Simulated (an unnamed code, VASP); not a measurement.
# Si: VASP beside the unnamed code

```xyz
8
Lattice="-3.3236 3.3236 3.3236 3.3236 -3.3236 3.3236 3.3236 3.3236 -3.3236" Properties=species:S:1:pos:R:3 pbc="T T T"
Si    0.7079    0.7079    0.7079
Si   -0.6694    2.6542    0.6694
Si    0.6694   -0.6694    2.6542
Si    2.6542    0.6694   -0.6694
Si    2.6542    2.6542    2.6542
Si    0.6694    3.9930   -0.6694
Si   -0.6694    0.6694    3.9930
Si    3.9930   -0.6694    0.6694
```

Alike in both runs: task single point; functional r2SCAN; k mesh 8 × 8 × 8; occupations gaussian, width 0.15 eV; no spin polarisation.

|  | VASP | unnamed code |
| --- | --- | --- |
| version | VASP 6.6.1 | unnamed code |
| potentials or method | VASP PAW PBE potentials, release 64 (Si) | scalar-relativistic, plane waves, PAW |
| plane-wave cutoff (eV) | 520 | 500 |
| valence electrons in the cell | 32 | 32 |

|  | VASP | unnamed code | unnamed code less VASP |
| --- | --- | --- | --- |
| gap on the k mesh at the Fermi level (eV) | none | none | - |
| pressure (GPa) | -0.5 | -0.3 | +0.22 |
| traceless stress, the component that is largest in VASP (GPa) | -0.47 | -0.47 | -0.001 |
| rms of the force components (eV/Å) | 0.156 | 0.153 | -0.0024 |

VASP's potentials were made for PBE, not for r2SCAN. Atom by atom the forces differ by 0.006 eV/Å (rms over components). A gap of «none» marks a metal or a gap that the smearing closes. The functional is the same, so the differences come from potentials, cutoffs and numerics.

How long it took:

- unnamed code: 45 s of wall time on 2 threads of an AMD EPYC 7R43 (Zen 3), started by `dft run input.yaml --threads 2 --pin off --max-ram 5120MiB --backend cpu --events-out ev --progress --plain --runs-dir out`.

Each time is that of a single run on a shared host, so it is rough. A time includes anything else that the run computed. The unnamed code was a development build. These times show the scale of the cost.
